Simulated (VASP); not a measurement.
A run of VASP 6.6.1:

File INCAR:

```
SYSTEM = In
PREC = Accurate ; ENCUT = 520
EDIFF = 1E-6 ; ISMEAR = 0
SIGMA = 0.1 ; LREAL = .False.
LASPH = .True. ; NELM = 80
ALGO = Fast ; ISIF = 2
LWAVE = .False. ; LCHARG = .False.
GGA = PE ; IVDW = 12
NBANDS = 20
```

Contents of KPOINTS:

```
Automatic mesh
0
Gamma
  15 15 8
  0 0 0
```

The input POSCAR:

```
In
1.0
    3.4093247364      0.0000000000      0.0000000000
   -1.7046623682      2.9525618315      0.0000000000
    0.0000000000      0.0000000000      5.2223377169
In
2
Direct
    0.3333333357      0.6666666643      0.2500000000
    0.6666666643      0.3333333357      0.7500000000
```

Potentials or basis: VASP PAW PBE potentials, release 64 (In_d).

Command:

```sh
$ cat potpaw_PBE.64/In_d/POTCAR > POTCAR
$ mpirun -np 1 vasp_std > vasp.out
```

Hardware: 1 thread of AMD EPYC 9R45 96-Core Processor (Zen 5), with other jobs on the host.

Task: Estimate the wall time of this run.

Result: It took 78 s on 1 thread of AMD EPYC 9R45 96-Core Processor (Zen 5) (shared host), peak memory 0.23 GiB. Counts: scf iterations 14, k points 135.
